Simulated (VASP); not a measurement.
Here is a VASP 6.6.1 calculation.

INCAR

```
  ALGO = Normal
  EDIFF = 1E-6
  ENCUT = 520
  GGA = PE
  ISIF = 2
  ISMEAR = -1
  LASPH = True
  LCHARG = False
  LREAL = Auto
  LWAVE = False
  NBANDS = 168
  NELECT = 288.0
  NELM = 100
  PREC = Accurate
  SIGMA = 0.01
```

Contents of KPOINTS:

```
k-points
0
Gamma
  3 3 2
```

Contents of POSCAR:

```
YTi11O24
1.0
    4.5922000000      4.5922000000      0.0000000000
   -4.5922000000      4.5922000000      0.0000000000
    0.0000000000      0.0000000000      8.8722000000
Y Ti O
1 11 24
Direct
    0.0000000000      0.0000000000      0.0000000000
    0.0000000000      0.0000000000      0.3333333333
    0.0000000000      0.0000000000      0.6666666667
    0.5000000000      0.5000000000      0.0000000000
    0.5000000000      0.5000000000      0.3333333333
    0.5000000000      0.5000000000      0.6666666667
    0.5000000000      0.0000000000      0.1666666667
    0.5000000000      0.0000000000      0.5000000000
    0.5000000000      0.0000000000      0.8333333333
    0.0000000000      0.5000000000      0.1666666667
    0.0000000000      0.5000000000      0.5000000000
    0.0000000000      0.5000000000      0.8333333333
    0.3049600000      0.0000000000      0.0000000000
    0.3049600000      0.0000000000      0.3333333333
    0.3049600000      0.0000000000      0.6666666667
    0.8049600000      0.5000000000      0.0000000000
    0.8049600000      0.5000000000      0.3333333333
    0.8049600000      0.5000000000      0.6666666667
    0.5000000000      0.3049600000      0.1666666667
    0.5000000000      0.3049600000      0.5000000000
    0.5000000000      0.3049600000      0.8333333333
    0.0000000000      0.8049600000      0.1666666667
    0.0000000000      0.8049600000      0.5000000000
    0.0000000000      0.8049600000      0.8333333333
    0.6950400000      0.0000000000      0.0000000000
    0.6950400000      0.0000000000      0.3333333333
    0.6950400000      0.0000000000      0.6666666667
    0.1950400000      0.5000000000      0.0000000000
    0.1950400000      0.5000000000      0.3333333333
    0.1950400000      0.5000000000      0.6666666667
    0.5000000000      0.6950400000      0.1666666667
    0.5000000000      0.6950400000      0.5000000000
    0.5000000000      0.6950400000      0.8333333333
    0.0000000000      0.1950400000      0.1666666667
    0.0000000000      0.1950400000      0.5000000000
    0.0000000000      0.1950400000      0.8333333333
```

Potentials or basis: VASP PAW PBE potentials, release 64 (Y_sv, Ti_sv, O).

Run with:

```sh
$ cat potpaw_PBE.64/Y_sv/POTCAR potpaw_PBE.64/Ti_sv/POTCAR potpaw_PBE.64/O/POTCAR > POTCAR
$ mpirun -np 1 vasp_std > vasp.out
```

(1) Estimate the largest force.

Answers

(1) 6.360 eV/Å.

Caveat: the cell carries a net charge on a neutralising background, which shifts energy and pressure.

The PBE single point behind this (36 atoms in its input) took 9.7 min of wall time on one MPI rank of Intel Xeon 6975P-C (Granite Rapids). The host was shared, so the time is rough.
